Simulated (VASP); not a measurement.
A run of VASP 6.6.1 is set up as follows.

INCAR

```
PREC = Accurate
ENCUT = 600
EDIFF = 1E-6
ISMEAR = 0
SIGMA = 0.15
LREAL = F
LASPH = T
NELM = 120
ALGO = Normal
ISIF = 2
LWAVE = F
LCHARG = T
GGA = PE
LELF = T
LVHAR = T
NBANDS = 38
GGA_COMPAT = F
```

KPOINTS

```
regular mesh
0
Gamma
  5 5 1
```

POSCAR

```
ZrNb2N4
1.0
    3.0904565149      0.0000000000      0.0000000000
   -1.5452282575      2.6764138512      0.0000000000
    0.0000000000      0.0000000000     11.3740050486
Zr Nb N
1 2 4
Direct
    0.0000000000      0.0000000000      0.5000000000
    0.0000000000      0.0000000000      0.2362731721
    0.0000000000      0.0000000000      0.7637268279
    0.3333333333      0.6666666667      0.3761838915
    0.6666666667      0.3333333333      0.6238161085
    0.6666666667      0.3333333333      0.8483698513
    0.3333333333      0.6666666667      0.1516301487
```

Potentials or basis: VASP PAW PBE potentials, release 64 (Zr_sv, Nb_sv, N).

Run with:

```sh
$ cat potpaw_PBE.64/Zr_sv/POTCAR potpaw_PBE.64/Nb_sv/POTCAR potpaw_PBE.64/N/POTCAR > POTCAR
$ mpirun -np 1 vasp_std > vasp.out
```

(1) Estimate the band gap on the k mesh.

(2) What does it give for the largest force?

(3) What does it give for the pressure?

Results:

(1) zero (bands 29 and 30 overlap by 0.74 eV).

(2) 0.026 eV/Å.

(3) -0.2 GPa.

Caveat: the k points lie up to 0.55 Å⁻¹ apart, too coarse for converged energies and pressures of a metal.

Time and hardware: the PBE single point behind this (7 atoms in its input) needed 55 s (wall time) on one MPI rank of Intel Xeon (Emerald Rapids). The host was shared, so the time is rough.
